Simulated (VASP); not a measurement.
# CdS (F-43m) in VASP: settings compared, part 2 of 2

VASP 6.6.1. Earlier steps stand in the parts before.

## 3. Single point, PBE

File INCAR:

```
SYSTEM = CdS
ALGO = Normal ; EDIFF = 1E-6
ENCUT = 500 ; GGA = PE
GGA_COMPAT = .False. ; ISIF = 2
ISMEAR = 0 ; LASPH = .True.
LCHARG = .False. ; LREAL = .False.
LWAVE = .False. ; NBANDS = 16
NELM = 120 ; PREC = Accurate
SIGMA = 0.01
```

File KPOINTS:

```
k-points
0
Gamma
  4 4 4
  0 0 0
```

File POSCAR:

```
CdS
1.0
    0.0000000000      2.9392148400      2.9392148400
    2.9392148400      0.0000000000      2.9392148400
    2.9392148400      2.9392148400      0.0000000000
Cd S
1 1
Direct
    0.0000000000      0.0000000000      0.0000000000
    0.2500000000      0.2500000000      0.2500000000
```

Potentials or basis: VASP PAW PBE potentials, release 64 (Cd, S).

Started as:

```console
> cat potpaw_PBE.64/Cd/POTCAR potpaw_PBE.64/S/POTCAR > POTCAR
> mpirun -np 1 vasp_std > vasp.out
```

OUTCAR:

```text
SYSTEM = CdS
   EDIFF = 1E-6
   ENCUT = 500
   GGA = PE
   ISIF = 2
   ISMEAR = 0
   LASPH = .True.
   LREAL = .False.
   NELM = 120
   PREC = Accurate

 ion  position               nearest neighbor table
   1  0.000  0.000  0.000-   2 2.55   2 2.55   2 2.55   2 2.55
   2  0.250  0.250  0.250-   1 2.55   1 2.55   1 2.55   1 2.55

  LATTYP: Found a face centered cubic cell.
 ALAT       =     5.8784296800

  Lattice vectors:

 A1 = (   0.0000000000,   2.9392148400,   2.9392148400)
 A2 = (   2.9392148400,   0.0000000000,   2.9392148400)
 A3 = (   2.9392148400,   2.9392148400,   0.0000000000)

Analysis of symmetry for initial positions (statically):
=====================================================================
 Subroutine PRICEL returns:
 Original cell was already a primitive cell.

 Routine SETGRP: Setting up the symmetry group for a
 face centered cubic supercell.

 Subroutine GETGRP returns: Found 24 space group operations
 (whereof 24 operations were pure point group operations)
 out of a pool of 48 trial point group operations.

The static configuration has the point symmetry T_d .

Analysis of symmetry for dynamics (positions and initial velocities):
=====================================================================
 Subroutine PRICEL returns:
 Original cell was already a primitive cell.

 Routine SETGRP: Setting up the symmetry group for a
 face centered cubic supercell.

 Subroutine GETGRP returns: Found 24 space group operations
 (whereof 24 operations were pure point group operations)
 out of a pool of 48 trial point group operations.

The dynamic configuration has the point symmetry T_d .

 Subroutine INISYM returns: Found 24 space group operations
 (whereof 24 operations are pure point group operations),
 and found     1 'primitive' translations

----------------------------------------------------------------------------------------

                                     Primitive cell

  volume of cell :      50.7837

  direct lattice vectors                    reciprocal lattice vectors
     0.000000000  2.939214840  2.939214840    -0.170113458  0.170113458  0.170113458
     2.939214840  0.000000000  2.939214840     0.170113458 -0.170113458  0.170113458
     2.939214840  2.939214840  0.000000000     0.170113458  0.170113458 -0.170113458

  length of vectors
     4.156677489  4.156677489  4.156677489     0.294645152  0.294645152  0.294645152

  position of ions in fractional coordinates (direct lattice)
     0.000000000  0.000000000  0.000000000
     0.250000000  0.250000000  0.250000000

  ion indices of the primitive-cell ions
   primitive index   ion index
                 1           1
                 2           2

----------------------------------------------------------------------------------------

 KPOINTS: k-points

Automatic generation of k-mesh.
 Grid dimensions read from file:
 generate k-points for:    4    4    4

 Generating k-lattice:

  Cartesian coordinates                     Fractional coordinates (reciprocal lattice)
    -0.042528364  0.042528364  0.042528364     0.250000000  0.000000000  0.000000000
     0.042528364 -0.042528364  0.042528364     0.000000000  0.250000000  0.000000000
     0.042528364  0.042528364 -0.042528364     0.000000000  0.000000000  0.250000000

  Length of vectors
     0.073661288  0.073661288  0.073661288

  Shift w.r.t. Gamma in fractional coordinates (k-lattice)
     0.000000000  0.000000000  0.000000000

 Subroutine IBZKPT returns following result:
 ===========================================

 Found      8 irreducible k-points:

 Following reciprocal coordinates:
            Coordinates               Weight
  0.000000  0.000000  0.000000      1.000000
  0.250000  0.000000  0.000000      8.000000
  0.500000  0.000000  0.000000      4.000000
  0.250000  0.250000  0.000000      6.000000
  0.500000  0.250000  0.000000     24.000000
 -0.250000  0.250000  0.000000     12.000000
  0.500000  0.500000  0.000000      3.000000
 -0.250000  0.500000  0.250000      6.000000
   k-points           NKPTS =      8   k-points in BZ     NKDIM =      8   number of bands    NBANDS=     16
   number of dos      NEDOS =    301   number of ions     NIONS =      2
   total plane-waves  NPLWV =  27000
   dimension x,y,z NGX =    30 NGY =   30 NGZ =   30
   dimension x,y,z NGXF=    60 NGYF=   60 NGZF=   60
   ions per type =               1   1
   NGX,Y,Z   is equivalent  to a cutoff of  12.00, 12.00, 12.00 a.u.
   NGXF,Y,Z  is equivalent  to a cutoff of  24.00, 24.00, 24.00 a.u.
 SYSTEM =  CdS
   PREC   = accura    normal or accurate (medium, high low for compatibility)
   ISTART =      0    job   : 0-new  1-cont  2-samecut
   ICHARG =      2    charge: 1-file 2-atom 10-const
   ISPIN  =      1    spin polarized calculation?
   LNONCOLLINEAR =      F non collinear calculations
   LSORBIT =      F    spin-orbit coupling
   LASPH  =      T    aspherical Exc in radial PAW
   ENCUT  =  500.0 eV  36.75 Ry    6.06 a.u.   7.58  7.58  7.58*2*pi/ulx,y,z
   NELM   =    120;   NELMIN=  2; NELMDL= -5     # of ELM steps
   EDIFF  = 0.1E-05   stopping-criterion for ELM
   LREAL  =      F    real-space projection
   EDIFFG = 0.1E-04   stopping-criterion for IOM
   NSW    =      0    number of steps for IOM
   IBRION =     -1    ionic relax: 0-MD 1-quasi-New 2-CG
   NFREE  =      0    steps in history (QN), initial steepest desc. (CG)
   ISIF   =      2    stress and relaxation
   ISYM   =      2    0-nonsym 1-usesym 2-fastsym
   POTIM  = 0.5000    time-step for ionic-motion
   TEBEG  =    0.0;   TEEND  =   0.0 temperature during run
   PSTRESS=    0.0 pullay stress
   NELECT =      18.0000    total number of electrons
   NUPDOWN=      -1.0000    fix difference up-down
   EMIN   =  10.00;   EMAX   =-10.00  energy-range for DOS
   EFERMI =   0.00;   METHOD = LEGACY
   ISMEAR =     0;   SIGMA  =   0.01  broadening in eV -4-tet -1-fermi 0-gaus
   EFERMI_NEDOS =   21; number of points for ismear=-14 and -15
   IALGO  =     38    algorithm
   IMIX   =      4    mixing-type and parameters
     AMIX     =   0.40;   BMIX     =  1.00
     AMIX_MAG =   1.60;   BMIX_MAG =  1.00
  volume/ion in A,a.u.               =      25.39       171.35
  Fermi-wavevector in a.u.,A,eV,Ry     =   1.158575  2.189390 18.263062  1.342297
  Thomas-Fermi vector in A             =   2.295176
   LORBIT       =      0    0 simple, 1 ext, 2 COOP (PROOUT), +10 PAW based schemes
   GGA     = PE    functional components
   LHFCALC =     F    Hartree Fock is set to
   AEXX    =    0.0000 exact exchange contribution
   IVDW    =     0    specifies the selected vdW correction
   LEPSILON=     F    determine dielectric tensor
   LRPA    =     F    only Hartree local field effects (RPA)
 non-spin polarized calculation
 Gauss-broadening in eV      SIGMA  =   0.01
  energy-cutoff  :      500.00
  volume of cell :       50.78
 maximum number of plane-waves:      1308
   NGX = 15   NGY = 15   NGZ = 15

 number of electron      17.9999992 magnetization

 Free energy of the ion-electron system (eV)
  ---------------------------------------------------
  ext. energy  EPLUGINS =         0.00000000
  ---------------------------------------------------
  free energy    TOTEN  =        -6.10696133 eV

  energy without entropy =       -6.10696133  energy(sigma->0) =       -6.10696133

 E-fermi :   1.2499     XC(G=0):  -9.0319

 val. band max:        1.1405346825   @ k =   0.0000   0.0000   0.0000
 cond. band min:       2.2271712371   @ k =   0.0000   0.0000   0.0000
 fundamental gap:      1.0866365545
 Fermi energy:         1.2499137016

 k-point     1 :       0.0000    0.0000    0.0000
  band No.  band energies     occupation
      1     -11.0867      2.00000
      2      -6.5277      2.00000
      3      -6.5277      2.00000
      4      -6.5277      2.00000
      5      -6.0815      2.00000
      6      -6.0815      2.00000
[... 8 lines left out ...]
     15      12.5735      0.00000
     16      12.5735      0.00000
[... 115 lines left out ...]
 k-point     8 :      -0.2500    0.5000    0.2500
  band No.  band energies     occupation
      1     -10.5587      2.00000
      2      -6.3077      2.00000
      3      -6.2930      2.00000
      4      -6.1177      2.00000
      5      -6.0730      2.00000
      6      -5.4852      2.00000
[... 8 lines left out ...]
     15      14.2640      0.00000
     16      14.3834      0.00000

------------------------ aborting loop because EDIFF is reached ----------------------------------------

  FORCE on cell =-STRESS in cart. coord.  units (eV):
  Direction    XX          YY          ZZ          XY          YZ          ZX
  --------------------------------------------------------------------------------------
  -------------------------------------------------------------------------------------
  Total        0.5865724      0.5865724      0.5865724      0.0000000      0.0000000      0.0000000
  in kB       18.5058151     18.5058151     18.5058151      0.0000000      0.0000000      0.0000000
  external PRESSURE =      18.5058151 kB  Pullay stress =       0.0000000 kB

 VOLUME and BASIS-vectors are now :
 -----------------------------------------------------------------------------
  energy-cutoff  :      500.00
  volume of cell :       50.78
      direct lattice vectors                 reciprocal lattice vectors
     0.000000000  2.939214840  2.939214840    -0.170113458  0.170113458  0.170113458
     2.939214840  0.000000000  2.939214840     0.170113458 -0.170113458  0.170113458
     2.939214840  2.939214840  0.000000000     0.170113458  0.170113458 -0.170113458

 POSITION                                       TOTAL-FORCE (eV/Angst)
 -----------------------------------------------------------------------------------
      0.00000      0.00000      0.00000        -0.000000     -0.000000     -0.000000
      1.46961      1.46961      1.46961         0.000000      0.000000      0.000000
 -----------------------------------------------------------------------------------
    total drift:                               -0.000000     -0.000000     -0.000000

  FREE ENERGIE OF THE ION-ELECTRON SYSTEM (eV)
  ---------------------------------------------------
  free  energy   TOTEN  =        -6.1069613261 eV

  energy  without entropy=       -6.1069613261  energy(sigma->0) =       -6.10696133
```

OSZICAR:

```text
N       E                     dE             d eps       ncg     rms          rms(c)
DAV:   1     0.111346350522E+03    0.11135E+03   -0.89160E+03   264   0.994E+02
DAV:   2    -0.230695351045E+01   -0.11365E+03   -0.10783E+03   296   0.258E+02
DAV:   3    -0.664346015013E+01   -0.43365E+01   -0.43269E+01   344   0.523E+01
DAV:   4    -0.666938459918E+01   -0.25924E-01   -0.25922E-01   296   0.385E+00
DAV:   5    -0.666973526898E+01   -0.35067E-03   -0.35067E-03   320   0.429E-01    0.771E+00
DAV:   6    -0.612641743441E+01    0.54332E+00   -0.84932E-01   360   0.114E+01    0.628E+00
DAV:   7    -0.610626041512E+01    0.20157E-01   -0.20148E-01   320   0.305E+00    0.308E+00
DAV:   8    -0.610678638526E+01   -0.52597E-03   -0.18766E-02   272   0.171E+00    0.297E-01
DAV:   9    -0.610674024165E+01    0.46144E-04   -0.23201E-03   304   0.696E-01    0.607E-02
DAV:  10    -0.610687373003E+01   -0.13349E-03   -0.27075E-04   288   0.172E-01    0.718E-02
DAV:  11    -0.610697036091E+01   -0.96631E-04   -0.16257E-04   256   0.100E-01    0.257E-02
DAV:  12    -0.610696022841E+01    0.10133E-04   -0.29368E-05   344   0.700E-02    0.108E-02
DAV:  13    -0.610696158043E+01   -0.13520E-05   -0.43495E-06   280   0.121E-02    0.853E-03
DAV:  14    -0.610696132610E+01    0.25433E-06   -0.31847E-07   248   0.370E-03
   1 F= -.61069613E+01 E0= -.61069613E+01  d E =-.291226E-55
```

stdout:

```text
POSCAR found type information on POSCAR CdS
 POSCAR found :  2 types and       2 ions
 scaLAPACK will be used
 LDA part: xc-table for (Slater+PW92), standard interpolation
 POSCAR, INCAR and KPOINTS ok, starting setup
 FFT: planning ... GRIDC
 FFT: planning ... GRID_SOFT
 FFT: planning ... GRID
 WAVECAR not read
 entering main loop
```

Run time: 16 s. Hardware: 1 thread of Intel Xeon 8259CL, shared host; peak memory 0.16 GiB.

Results:

```yaml
Free_energy: -6.1070 eV
Pressure: 1.9 GPa
Band_gap_on_the_k_mesh: 1.09 eV, direct
```

Caveat: the k points lie up to 0.46 Å⁻¹ apart.

## 4. Single point, LDA

File INCAR:

```
SYSTEM = CdS
PREC     = Accurate       ! precision mode
ENCUT    = 500            ! plane-wave cutoff, eV
EDIFF    = 1E-6           ! SCF threshold, eV
ISMEAR   = 0              ! smearing method
SIGMA    = 0.01           ! smearing width, eV
LREAL    = .False.        ! projectors in reciprocal space
LASPH    = .True.         ! aspherical terms in the spheres
NELM     = 120            ! most SCF steps
ALGO     = Normal         ! electronic algorithm
ISIF     = 2              ! what is computed and relaxed
LWAVE    = .False.        ! write WAVECAR
LCHARG   = .True.         ! write CHGCAR
GGA      = CA             ! functional
LELF     = .True.         ! ELF
LVHAR    = .True.       
NBANDS   = 16             ! bands
GGA_COMPAT= .False.
```

File KPOINTS:

```
regular mesh
0
Gamma
  4 4 4
  0 0 0
```

POSCAR is that of step 3.

Potentials or basis: VASP PAW LDA potentials, release 64 (Cd, S).

Started as:

```console
> cat potpaw_LDA.64/Cd/POTCAR potpaw_LDA.64/S/POTCAR > POTCAR
> mpirun -np 1 vasp_std > vasp.out
```

Wall time 14 s (1 thread of Intel Xeon 8259CL, shared host); peak memory 0.14 GiB.

Results (log left out):

- Free energy: -7.3406 eV
- Pressure: -3.1 GPa
- Band gap on the k mesh: 0.82 eV, direct

Levels at points of the mesh, in eV from the valence-band top:
| k point | band 5 | band 6 | band 7 | band 8 | band 9 | band 10 | band 11 | band 12 | band 13 | band 14 |
| --- | --- | --- | --- | --- | --- | --- | --- | --- | --- | --- |
| (0.00, 0.00, 0.00) | -7.27 | -7.27 | 0.00 | 0.00 | 0.00 | 0.82 | 6.34 | 6.34 | 6.34 | 10.93 |
| (0.50, 0.00, 0.00) | -7.23 | -6.90 | -4.39 | -0.74 | -0.74 | 2.73 | 6.82 | 6.82 | 7.14 | 10.66 |
| (0.50, 0.50, 0.00) | -7.18 | -6.84 | -3.97 | -1.85 | -1.85 | 3.32 | 4.12 | 8.85 | 10.39 | 10.39 |

Caveat: the k points lie up to 0.46 Å⁻¹ apart. A hybrid or GW would open this gap; LDA tends to underestimate it.

## 5. Single point, PBE

File INCAR:

```
ALGO = Normal
EDIFF = 1E-6
ENCUT = 500
GGA = PE
GGA_COMPAT = F
ISIF = 2
ISMEAR = 0
LASPH = T
LCHARG = F
LREAL = F
LWAVE = F
NBANDS = 16
NELM = 120
PREC = Accurate
SIGMA = 0.01
```

File KPOINTS:

```
k-points
0
Gamma
  4 4 4
```

POSCAR is that of step 4.

Potentials or basis: VASP PAW PBE potentials, release 64 (Cd, S).

Started as:

```console
> cat potpaw_PBE.64/Cd/POTCAR potpaw_PBE.64/S/POTCAR > POTCAR
> mpirun -np 1 vasp_std > vasp.out
```

OUTCAR:

```text
EDIFF = 1E-6
   ENCUT = 500
   GGA = PE
   ISIF = 2
   ISMEAR = 0
   LASPH = T
   LREAL = F
   NELM = 120
   PREC = Accurate

 ion  position               nearest neighbor table
   1  0.000  0.000  0.000-   2 2.55   2 2.55   2 2.55   2 2.55
   2  0.250  0.250  0.250-   1 2.55   1 2.55   1 2.55   1 2.55

  LATTYP: Found a face centered cubic cell.
 ALAT       =     5.8784296800

  Lattice vectors:

 A1 = (   0.0000000000,   2.9392148400,   2.9392148400)
[... 319 lines left out ...]
------------------------ aborting loop because EDIFF is reached ----------------------------------------

  FORCE on cell =-STRESS in cart. coord.  units (eV):
  Direction    XX          YY          ZZ          XY          YZ          ZX
  --------------------------------------------------------------------------------------
  -------------------------------------------------------------------------------------
  Total        0.5865724      0.5865724      0.5865724      0.0000000      0.0000000      0.0000000
  in kB       18.5058151     18.5058151     18.5058151      0.0000000      0.0000000      0.0000000
  external PRESSURE =      18.5058151 kB  Pullay stress =       0.0000000 kB

 VOLUME and BASIS-vectors are now :
 -----------------------------------------------------------------------------
  energy-cutoff  :      500.00
  volume of cell :       50.78
      direct lattice vectors                 reciprocal lattice vectors
     0.000000000  2.939214840  2.939214840    -0.170113458  0.170113458  0.170113458
     2.939214840  0.000000000  2.939214840     0.170113458 -0.170113458  0.170113458
     2.939214840  2.939214840  0.000000000     0.170113458  0.170113458 -0.170113458

 POSITION                                       TOTAL-FORCE (eV/Angst)
 -----------------------------------------------------------------------------------
      0.00000      0.00000      0.00000        -0.000000     -0.000000     -0.000000
      1.46961      1.46961      1.46961         0.000000      0.000000      0.000000
 -----------------------------------------------------------------------------------
    total drift:                               -0.000000     -0.000000     -0.000000

  FREE ENERGIE OF THE ION-ELECTRON SYSTEM (eV)
  ---------------------------------------------------
  free  energy   TOTEN  =        -6.1069613261 eV

  energy  without entropy=       -6.1069613261  energy(sigma->0) =       -6.10696133
```

stdout:

```text
POSCAR found type information on POSCAR CdS
 POSCAR found :  2 types and       2 ions
 scaLAPACK will be used
 LDA part: xc-table for (Slater+PW92), standard interpolation
 POSCAR, INCAR and KPOINTS ok, starting setup
 FFT: planning ... GRIDC
 FFT: planning ... GRID_SOFT
 FFT: planning ... GRID
 WAVECAR not read
 entering main loop
```

Wall time 16 s (1 thread of Intel Xeon 8259CL, shared host); peak memory 0.16 GiB.

Results:

- Free energy: -6.1070 eV
- Pressure: 1.9 GPa
- Band gap on the k mesh: 1.09 eV, direct

Levels at points of the mesh, in eV from the valence-band top:
| k point | band 7 | band 8 | band 9 | band 10 | band 11 | band 12 |
| --- | --- | --- | --- | --- | --- | --- |
| (0.00, 0.00, 0.00) | 0.00 | 0.00 | 0.00 | 1.09 | 6.53 | 6.53 |
| (0.50, 0.00, 0.00) | -4.27 | -0.72 | -0.72 | 2.97 | 6.99 | 6.99 |
| (0.50, 0.50, 0.00) | -3.86 | -1.80 | -1.80 | 3.58 | 4.31 | 9.13 |

Caveat: the k points lie up to 0.46 Å⁻¹ apart. PBE gaps usually lie below the measured ones, often by a third to a half.

## 6. Single point, r2SCAN

POSCAR is that of step 5.

File INCAR.step1:

```
SYSTEM = CdS
  PREC = Accurate
  ENCUT = 550
  ISMEAR = 0
  SIGMA = 0.01
  LREAL = .FALSE.
  LASPH = .TRUE.
  NELM = 120
  NBANDS = 16
  GGA = PE
  ALGO = Normal
  EDIFF = 1E-5
  LWAVE = .TRUE.
  LCHARG = .FALSE.
  GGA_COMPAT = .FALSE.
```

File INCAR.step2:

```
SYSTEM = CdS
  PREC = Accurate
  ENCUT = 550
  EDIFF = 1E-6
  ISMEAR = 0
  SIGMA = 0.01
  LREAL = .FALSE.
  LASPH = .TRUE.
  NELM = 120
  ALGO = Normal
  ISIF = 2
  LWAVE = .FALSE.
  LCHARG = .TRUE.
  METAGGA = R2SCAN
  LMIXTAU = .TRUE.
  LELF = .TRUE.
  LVHAR = .TRUE.
  NBANDS = 16
  ISTART = 1
  GGA_COMPAT = .FALSE.
```

File KPOINTS:

```
Automatic mesh
0
G
  4 4 4
  0 0 0
```

Potentials or basis: VASP PAW PBE potentials, release 64 (Cd, S).

Started as:

```console
> cat potpaw_PBE.64/Cd/POTCAR potpaw_PBE.64/S/POTCAR > POTCAR
> cp INCAR.step1 INCAR
> mpirun -np 1 vasp_std > vasp.out
> cp INCAR.step2 INCAR
> mpirun -np 1 vasp_std > vasp.out
```

It took 58 s on 1 thread of Intel Xeon 8259CL, shared host; peak memory 0.19 GiB.

It converged, with:

| Item | Value |
| --- | --- |
| Free energy | -29.6581 eV |
| Pressure | 0.4 GPa |
| Band gap on the k mesh | 1.53 eV, direct |

Levels at points of the mesh, in eV from the valence-band top:
| k point | band 6 | band 7 | band 8 | band 9 | band 10 | band 11 | band 12 | band 13 |
| --- | --- | --- | --- | --- | --- | --- | --- | --- |
| (0.00, 0.00, 0.00) | -7.43 | 0.00 | 0.00 | 0.00 | 1.53 | 7.07 | 7.07 | 7.07 |
| (0.50, 0.00, 0.00) | -7.06 | -4.33 | -0.73 | -0.73 | 3.43 | 7.47 | 7.47 | 7.82 |
| (0.50, 0.50, 0.00) | -6.99 | -3.88 | -1.85 | -1.85 | 3.86 | 4.72 | 9.68 | 11.39 |

Caveat: the k points lie up to 0.46 Å⁻¹ apart; the PAW data sets were made with another functional, which shifts forces and pressure a little. r2SCAN opens gaps a little over a GGA but as a rule still falls short of measured ones.

## 7. Overview

```tsv
level	potentials or basis	k mesh	cutoff (eV)	gap on the mesh (eV)	pressure (GPa)
PBE	VASP PAW PBE potentials, release 64 (Cd, S)	2 × 2 × 2	500	0.94	4.9
PBE	VASP PAW PBE potentials, release 64 (Cd, S)	4 × 4 × 4	500	1.09	1.9
LDA	VASP PAW LDA potentials, release 64 (Cd, S)	4 × 4 × 4	500	0.82	-3.1
r2SCAN	VASP PAW PBE potentials, release 64 (Cd, S)	4 × 4 × 4	550	1.53	0.4
```

Alike in all rows: task single point; no spin polarisation; cell as given; smearing gaussian 0.01 eV.

Caveats: all runs use coarse meshes; the PAW data sets were made with another functional, which shifts forces and pressure a little (some runs).

Total energies depend on the potentials used, so only differences within one code and one set of settings carry meaning.
